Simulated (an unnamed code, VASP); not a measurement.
## One calculation of SnO, two programs

The input INCAR:

```
SYSTEM = SnO
ALGO = Normal
EDIFF = 1E-6
ENCUT = 1340
GGA = LIBXC
GGA_COMPAT = .FALSE.
ISIF = 2
ISMEAR = -1
LASPH = .TRUE.
LCHARG = .FALSE.
LIBXC1 = GGA_X_B88
LIBXC2 = GGA_C_PBE
LREAL = .FALSE.
LWAVE = .FALSE.
NBANDS = 28
NELM = 120
PREC = Accurate
SIGMA = 0.05
```

Contents of KPOINTS:

```
k-points
0
G
  7 7 6
  0 0 0
```

Contents of POSCAR:

```
SnO
1.0
    3.8638811754      0.0000000000      0.0000000000
    0.0000000000      3.8638811754      0.0000000000
    0.0000000000      0.0000000000      4.9512221655
Sn O
2 2
Direct
    0.5000000000      0.0000000000      0.7646261400
    0.0000000000      0.5000000000      0.2353738600
    0.0000000000      0.0000000000      0.0000000000
    0.5000000000      0.5000000000      0.0000000000
```

input.yaml

```yaml
crystal:
  lattice:
    - [3.8638811754, 0.0, 0.0]
    - [0.0, 3.8638811754, 0.0]
    - [0.0, 0.0, 4.9512221655]
  atoms:
    - { symbol: Sn, position: [0.5, 0.0, 0.76462614] }
    - { symbol: Sn, position: [0.0, 0.5, 0.23537386] }
    - { symbol: O, position: [0.0, 0.0, 0.0] }
    - { symbol: O, position: [0.5, 0.5, 0.0] }
hamiltonian:
  xc: { exchange: b88, correlation: pbe }
  pseudopotentials: { kind: paw }
kpoints:
  mp_grid: { grid: [7, 7, 6] }
scf:
  occupations: { method: fermi_dirac, width: 0.05 }
output:
  forces: true
  stress: true
  eigenvalues: true
  write_density: true
  write_potential: true
  elf: true
  volumetric_format: npy
```

Alike in both runs: task single point; functional b88 exchange, pbe correlation; k mesh 7 × 7 × 6; occupations fermi-dirac, width 0.05 eV; no spin polarisation.

|  | VASP | unnamed code |
| --- | --- | --- |
| version | VASP 6.6.1 | unnamed code |
| potentials or method | VASP PAW PBE potentials, release 64 (Sn_d, O_h) | unnamed-code PAW |
| plane-wave cutoff (eV) | 1340 | 420 |
| valence electrons in the cell | 40 | 40 |

|  | VASP | unnamed code | unnamed code less VASP |
| --- | --- | --- | --- |
| gap on the k mesh at the Fermi level (eV) | 0.54 | 0.53 | -0.011 |
| least direct gap on the mesh (eV) | 2.01 | 2.03 | +0.027 |
| pressure (GPa) | -0.2 | -0.3 | -0.12 |
| rms of the force components (eV/Å) | 0.048 | 0.075 | +0.0275 |

VASP's potentials were made for PBE, not for b88 exchange, pbe correlation. Atom by atom the forces differ by 0.028 eV/Å (rms over components).

Noted on the unnamed code's run: odd divisions of the mesh miss points on the zone boundary, where band edges often lie, so the gap on the mesh can be too wide.

How long it took:

- unnamed code: 9.3 s of wall time on 2 threads of an Intel Xeon at 2.5 GHz (Skylake/Cascade Lake), started by `dft run input.yaml --threads 2 --pin off --max-ram 5120MiB --backend cpu --events-out ev --progress --plain --runs-dir out`.

Each run was timed once on a shared host, so it is rough. A time includes anything else that the run computed. The unnamed code was a development build. These times show the scale of the cost.
